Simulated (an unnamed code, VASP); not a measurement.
## Two plane-wave programs on PtS2

```xyz
6
Lattice="3.5415 0.0000 0.0000 -1.7708 3.0671 0.0000 0.0000 0.0000 22.4671" Properties=species:S:1:pos:R:3 pbc="T T T"
S     1.7708    1.0224    4.5000
S     0.0000    2.0447    6.9835
S    -0.2951    2.5559   10.6235
S    -2.0659    3.5782   13.1071
Pt    0.0000    0.0000    5.7418
Pt   -2.0659    1.5335   11.8653
```

Alike in both runs: task single point; functional PBE; dispersion D3(BJ); k mesh 9 × 9 × 1; occupations gaussian, width 0.05 eV; no spin polarisation.

```csv
,VASP,unnamed code
version,VASP 6.6.1,unnamed code
potentials or method,"VASP PAW PBE potentials, release 64 (S, Pt)","scalar-relativistic, plane waves, PAW"
plane-wave cutoff (eV),520,420
valence electrons in the cell,44,60
```

The unnamed code gave:

```
gap on the k mesh at the Fermi level (eV) : 1.47
least direct gap on the mesh (eV)         : 1.57
rms of the force components (eV/Å)        : 0.018
```

Task: Estimate VASP's values.

Result: gap on the k mesh at the Fermi level (eV): 1.48; least direct gap on the mesh (eV): 1.58; rms of the force components (eV/Å): 0.023.

VASP's potentials hold 44 valence electrons a cell and the unnamed code's 60, so a difference there can come from the potentials and not from the codes.

Neither program's run includes spin-orbit coupling.

Run times:

- unnamed code: 47 s of wall time on 1 thread of an Arm Neoverse V1, started by `dft run input.yaml --threads 1 --pin off --max-ram 3072MiB --backend cpu --events-out ev --progress --plain --runs-dir out`.

Each run was timed once on a host shared with other jobs, which can slow it. A time includes anything else that the run computed. The unnamed code was a development build. These times show the scale of the cost.
